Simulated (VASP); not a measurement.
# PN (Imm2) in VASP: relaxation of cell and atoms with PBE

Aim: the relaxation of cell and atoms of PN with PBE.

Program: VASP 6.6.1. These are calculated values, not measurements. Logs are shortened: lines on timing, memory, paths and dates and some standing lists are left out, and cuts for length are marked.

## 1. The cell of the first run

It takes space group Imm2 (No. 44, orthorhombic). The conventional cell has a = 2.704 Å, b = 13.272 Å, c = 4.167 Å, α = 90.00°, β = 90.00°, γ = 90.00°. P (site symmetry m) has 3 N at 1.73 to 1.82 Å within 2.3 Å. Within 2.3 Å of N (site symmetry m) lie 3 P at 1.73 to 1.82 Å.

The cell was generated, and may not be a known phase.

## 2. Relaxation of cell and atoms, PBE

INCAR

```
PREC = Accurate
ENCUT = 600
EDIFF = 1E-7
ISMEAR = 0
SIGMA = 0.02
LREAL = F
LASPH = T
NELM = 120
ALGO = Normal
ISIF = 3
LWAVE = F
LCHARG = F
GGA = PE
IBRION = 2
NSW = 100
EDIFFG = -0.01
GGA_COMPAT = F
NELMIN = 4
```

KPOINTS

```
Automatic mesh
0
Gamma
  12 12 12
```

POSCAR

```
PN
1.0
   -1.3520713740      6.6362208118      2.0835425024
    1.3520713740     -6.6362208118      2.0835425024
    1.3520713740      6.6362208118     -2.0835425024
P N
2 2
Direct
    0.2458983983      0.5676208043      0.6782775941
    0.8893432102      0.5676208043      0.3217224059
    0.0883467788      0.3010958132      0.7872509655
    0.5138448477      0.3010958132      0.2127490345
```

Potentials or basis: VASP PAW PBE potentials, release 64 (P, N).

The run is started by

```
$ cat potpaw_PBE.64/P/POTCAR potpaw_PBE.64/N/POTCAR > POTCAR
$ mpirun -np 1 vasp_std > vasp.out
```

OUTCAR:

```text
PREC = Accurate
   ENCUT = 600
   EDIFF = 1E-7
   ISMEAR = 0
   LREAL = F
   LASPH = T
   NELM = 120
   ISIF = 3
   GGA = PE
   IBRION = 2
   NSW = 100
   EDIFFG = -0.01
   NELMIN = 4

 ion  position               nearest neighbor table
   1  0.246  0.568  0.678-   4 1.73   4 1.73   3 1.82
   2  0.889  0.568  0.322-   3 1.73   3 1.73   4 1.82
   3  0.088  0.301  0.787-   2 1.73   2 1.73   1 1.82
   4  0.514  0.301  0.213-   1 1.73   1 1.73   2 1.82

  LATTYP: Found a body centered orthorhombic cell.
 ALAT       =     2.7041427480
 B/A-ratio  =     1.5410003809
 C/A-ratio  =     4.9081882358

  Lattice vectors:

 A1 = (   1.3520713740,  -6.6362208118,  -2.0835425024)
 A2 = (  -1.3520713740,  -6.6362208118,   2.0835425024)
 A3 = (  -1.3520713740,   6.6362208118,  -2.0835425024)

Analysis of symmetry for initial positions (statically):
=====================================================================
 Subroutine PRICEL returns:
 Original cell was already a primitive cell.

 Routine SETGRP: Setting up the symmetry group for a
 body centered orthorhombic supercell.

 Subroutine GETGRP returns: Found  4 space group operations
 (whereof  4 operations were pure point group operations)
 out of a pool of  8 trial point group operations.

The static configuration has the point symmetry C_2v.

Analysis of symmetry for dynamics (positions and initial velocities):
=====================================================================
 Subroutine PRICEL returns:
 Original cell was already a primitive cell.

 Routine SETGRP: Setting up the symmetry group for a
 body centered orthorhombic supercell.

 Subroutine GETGRP returns: Found  4 space group operations
 (whereof  4 operations were pure point group operations)
 out of a pool of  8 trial point group operations.

The dynamic configuration has the point symmetry C_2v.

 Subroutine INISYM returns: Found  4 space group operations
 (whereof  4 operations are pure point group operations),
 and found     1 'primitive' translations

----------------------------------------------------------------------------------------

                                     Primitive cell

  volume of cell :      74.7795

  direct lattice vectors                    reciprocal lattice vectors
    -1.352071374  6.636220812  2.083542502     0.000000000  0.075344087  0.239975906
     1.352071374 -6.636220812  2.083542502     0.369802963  0.000000000  0.239975906
     1.352071374  6.636220812 -2.083542502     0.369802963  0.075344087  0.000000000

  length of vectors
     7.085807860  7.085807860  7.085807860     0.251525679  0.440843132  0.377400269

  position of ions in fractional coordinates (direct lattice)
     0.245898398  0.567620804  0.678277594
     0.889343210  0.567620804  0.321722406
     0.088346779  0.301095813  0.787250966
     0.513844848  0.301095813  0.212749034

  ion indices of the primitive-cell ions
   primitive index   ion index
                 1           1
                 2           2
                 3           3
                 4           4

----------------------------------------------------------------------------------------

 KPOINTS: Automatic mesh

Automatic generation of k-mesh.
 Grid dimensions read from file:
 generate k-points for:   12   12   12

 Generating k-lattice:

  Cartesian coordinates                     Fractional coordinates (reciprocal lattice)
     0.000000000  0.006278674  0.019997992     0.083333333 -0.000000000  0.000000000
     0.030816914  0.000000000  0.019997992     0.000000000  0.083333333  0.000000000
     0.030816914  0.006278674  0.000000000     0.000000000 -0.000000000  0.083333333

  Length of vectors
     0.020960473  0.036736928  0.031450022

  Shift w.r.t. Gamma in fractional coordinates (k-lattice)
     0.000000000  0.000000000  0.000000000

 Subroutine IBZKPT returns following result:
 ===========================================

 Found    280 irreducible k-points:

 Following reciprocal coordinates:
            Coordinates               Weight
  0.000000  0.000000  0.000000      1.000000
  0.083333  0.000000 -0.000000      4.000000
  0.166667 -0.000000  0.000000      4.000000
  0.250000  0.000000 -0.000000      4.000000
  0.333333  0.000000 -0.000000      4.000000
  0.416667  0.000000 -0.000000      4.000000
[... 16 lines left out ...]
  0.250000  0.166667 -0.000000      8.000000
  0.333333  0.166667 -0.000000      8.000000
 [... further k-points ...]
   k-points           NKPTS =    280   k-points in BZ     NKDIM =    280   number of bands    NBANDS=     14
   number of dos      NEDOS =    301   number of ions     NIONS =      4
   total plane-waves  NPLWV = 216000
   dimension x,y,z NGX =    60 NGY =   60 NGZ =   60
   dimension x,y,z NGXF=   120 NGYF=  120 NGZF=  120
   ions per type =               2   2
   NGX,Y,Z   is equivalent  to a cutoff of  14.08, 14.08, 14.08 a.u.
   NGXF,Y,Z  is equivalent  to a cutoff of  28.15, 28.15, 28.15 a.u.
 SYSTEM =  unknown system
   PREC   = accura    normal or accurate (medium, high low for compatibility)
   ISTART =      0    job   : 0-new  1-cont  2-samecut
   ICHARG =      2    charge: 1-file 2-atom 10-const
   ISPIN  =      1    spin polarized calculation?
   LNONCOLLINEAR =      F non collinear calculations
   LSORBIT =      F    spin-orbit coupling
   LASPH  =      T    aspherical Exc in radial PAW
   ENCUT  =  600.0 eV  44.10 Ry    6.64 a.u.  14.15 14.15 14.15*2*pi/ulx,y,z
   NELM   =    120;   NELMIN=  4; NELMDL= -5     # of ELM steps
   EDIFF  = 0.1E-06   stopping-criterion for ELM
   LREAL  =      F    real-space projection
   EDIFFG = -.1E-01   stopping-criterion for IOM
   NSW    =    100    number of steps for IOM
   IBRION =      2    ionic relax: 0-MD 1-quasi-New 2-CG
   NFREE  =      1    steps in history (QN), initial steepest desc. (CG)
   ISIF   =      3    stress and relaxation
   ISYM   =      2    0-nonsym 1-usesym 2-fastsym
   POTIM  = 0.5000    time-step for ionic-motion
   TEBEG  =    0.0;   TEEND  =   0.0 temperature during run
   PSTRESS=    0.0 pullay stress
   NELECT =      20.0000    total number of electrons
   NUPDOWN=      -1.0000    fix difference up-down
   EMIN   =  10.00;   EMAX   =-10.00  energy-range for DOS
   EFERMI =   0.00;   METHOD = LEGACY
   ISMEAR =     0;   SIGMA  =   0.02  broadening in eV -4-tet -1-fermi 0-gaus
   EFERMI_NEDOS =   21; number of points for ismear=-14 and -15
   IALGO  =     38    algorithm
   IMIX   =      4    mixing-type and parameters
     AMIX     =   0.40;   BMIX     =  1.00
     AMIX_MAG =   1.60;   BMIX_MAG =  1.00
  volume/ion in A,a.u.               =      18.69       126.16
  Fermi-wavevector in a.u.,A,eV,Ry     =   1.054769  1.993224 15.136985  1.112537
  Thomas-Fermi vector in A             =   2.189941
   LORBIT       =      0    0 simple, 1 ext, 2 COOP (PROOUT), +10 PAW based schemes
   GGA     = PE    functional components
   LHFCALC =     F    Hartree Fock is set to
   AEXX    =    0.0000 exact exchange contribution
   IVDW    =     0    specifies the selected vdW correction
   LEPSILON=     F    determine dielectric tensor
   LRPA    =     F    only Hartree local field effects (RPA)
 conjugate gradient relaxation of ions
 non-spin polarized calculation
 Gauss-broadening in eV      SIGMA  =   0.02
  energy-cutoff  :      600.00
  volume of cell :       74.78
 maximum number of plane-waves:      2522
 NGX is ok and might be reduce to    60

--------------------------------------- Ionic step        1  -------------------------------------------

 number of electron      19.9999999 magnetization

 Free energy of the ion-electron system (eV)
  ---------------------------------------------------
  ext. energy  EPLUGINS =         0.00000000
  ---------------------------------------------------
  free energy    TOTEN  =       -27.64639280 eV

  energy without entropy =      -27.64639280  energy(sigma->0) =      -27.64639280

------------------------ aborting loop because EDIFF is reached ----------------------------------------

  FORCE on cell =-STRESS in cart. coord.  units (eV):
  Direction    XX          YY          ZZ          XY          YZ          ZX
  --------------------------------------------------------------------------------------
  -------------------------------------------------------------------------------------
  Total       -0.3424906     -0.2523837     -0.3678991      0.0000000      0.0000000      0.0000000
  in kB       -7.3379786     -5.4074080     -7.8823647      0.0000000      0.0000000      0.0000000
  external PRESSURE =      -6.8759171 kB  Pullay stress =       0.0000000 kB
[... 213 lines left out ...]
  energy  without entropy=      -27.6475904794  energy(sigma->0) =      -27.64759048

--------------------------------------- Ionic step        7  -------------------------------------------

 number of electron      19.9999999 magnetization

 Free energy of the ion-electron system (eV)
  ---------------------------------------------------
  ext. energy  EPLUGINS =         0.00000000
  ---------------------------------------------------
  free energy    TOTEN  =       -27.64760363 eV

  energy without entropy =      -27.64760363  energy(sigma->0) =      -27.64760363

 E-fermi :   2.6073     XC(G=0):  -7.9405

 val. band max:        2.5212406944   @ k =  -0.0833   0.0833  -0.0000
 cond. band min:       4.0147941762   @ k =  -0.2500   0.2500   0.1667
 fundamental gap:      1.4935534818
 Fermi energy:         2.6072701660

 k-point     1 :       0.0000    0.0000    0.0000
  band No.  band energies     occupation
      1     -17.6985      2.00000
      2     -14.5572      2.00000
      3      -9.4138      2.00000
      4      -5.0251      2.00000
      5      -3.7123      2.00000
      6      -3.0202      2.00000
      7      -2.2407      2.00000
      8      -1.2237      2.00000
      9       0.4849      2.00000
     10       2.5151      2.00000
     11       4.6672      0.00000
     12       7.1117      0.00000
     13       7.2260      0.00000
     14       7.5298      0.00000
[... 375 lines left out ...]
 k-point    24 :       0.3333    0.1667   -0.0000
  band No.  band energies     occupation
      1     -16.0313      2.00000
      2     -16.0303      2.00000
      3      -7.4289      2.00000
      4      -7.4174      2.00000
      5      -4.1157      2.00000
      6      -4.1093      2.00000
      7      -0.6030      2.00000
      8      -0.5198      2.00000
      9       0.0139      2.00000
     10       0.1429      2.00000
     11       6.2837      0.00000
     12       6.7994      0.00000
     13       7.9500      0.00000
     14       8.2958      0.00000

 [... further k-points ...]

------------------------ aborting loop because EDIFF is reached ----------------------------------------

  FORCE on cell =-STRESS in cart. coord.  units (eV):
  Direction    XX          YY          ZZ          XY          YZ          ZX
  --------------------------------------------------------------------------------------
  -------------------------------------------------------------------------------------
  Total       -0.0334036     -0.0257396      0.0148393      0.0000000      0.0000000      0.0000000
  in kB       -0.7203924     -0.5551090      0.3200280      0.0000000      0.0000000      0.0000000
  external PRESSURE =      -0.3184911 kB  Pullay stress =       0.0000000 kB
[... 19 lines left out ...]
  FREE ENERGIE OF THE ION-ELECTRON SYSTEM (eV)
  ---------------------------------------------------
  free  energy   TOTEN  =       -27.6476036326 eV

  energy  without entropy=      -27.6476036326  energy(sigma->0) =      -27.64760363

 reached required accuracy - stopping structural energy minimisation
```

Wall time 30 min (1 thread of Intel Xeon 6975P-C (Granite Rapids), shared host); peak memory 0.74 GiB.

Results:

- Free energy: -27.6476 eV
- Relaxed volume: 18.57 Å³/atom
- Relaxed cell: a = 7.069 Å, b = 7.069 Å, c = 7.069 Å, α = 157.97°, β = 41.04°, γ = 145.83°
- Space group after relaxing (to 0.1 Å): Imm2 (No. 44)
- Energy gained by relaxing: 0.3 meV/atom
- Ionic steps: 7
- Pressure after relaxing: 0.0 GPa
- Largest force after relaxing: 0.007 eV/Å
- Band gap on the k mesh: 1.49 eV (least direct gap 2.15 eV)

Forces in eV/Å, atoms in the order of the input:
```
P    0.000 -0.007 -0.002
P    0.000  0.007 -0.002
N    0.000  0.006  0.002
N    0.000 -0.006  0.002
```

The path:
| step | energy change (eV) | largest force (eV/Å) | pressure (GPa) | volume (Å³) |
| --- | --- | --- | --- | --- |
| 1 | 0.0000 | 0.1260 | -0.69 | 74.78 |
| 2 | 0.0022 | 0.2819 | 1.05 | 73.91 |
| 3 | -0.0011 | 0.0375 | -0.07 | 74.46 |
| 4 | -0.0012 | 0.0169 | -0.01 | 74.35 |
| 5 | -0.0012 | 0.0164 | -0.01 | 74.36 |
| 6 | -0.0012 | 0.0117 | -0.02 | 74.33 |
| 7 | -0.0012 | 0.0073 | -0.03 | 74.29 |

Final structure:
```
P N
1.0
    -1.35078    6.62017    2.07693
     1.35078   -6.62017    2.07693
     1.35078    6.62017   -2.07693
P N
2 2
Direct
  0.24613 0.56783 0.67830
  0.88954 0.56783 0.32170
  0.08801 0.30088 0.78713
  0.51375 0.30088 0.21287
```

Levels at points of the mesh, in eV from the valence-band top:
```
           k point  band 6  band 7  band 8  band 9  band 10  band 11  band 12  band 13  band 14
(0.00, 0.00, 0.00)   -5.54   -4.76   -3.74   -2.04    -0.01     2.15     4.59     4.70     5.01
(0.50, 0.00, 0.00)   -4.72   -3.73   -3.62   -2.59    -2.46     3.25     3.65     5.41     5.65
(0.00, 0.50, 0.00)   -6.98   -4.28   -4.24   -0.86    -0.76     2.38     2.55     4.43     4.64
(0.50, 0.50, 0.00)   -7.69   -3.27   -3.25   -1.92    -1.80     1.64     1.74     5.89     6.18
(0.50, 0.50, 0.50)   -5.54   -4.66   -3.74   -1.87    -0.40     1.85     4.45     5.00     6.08
```
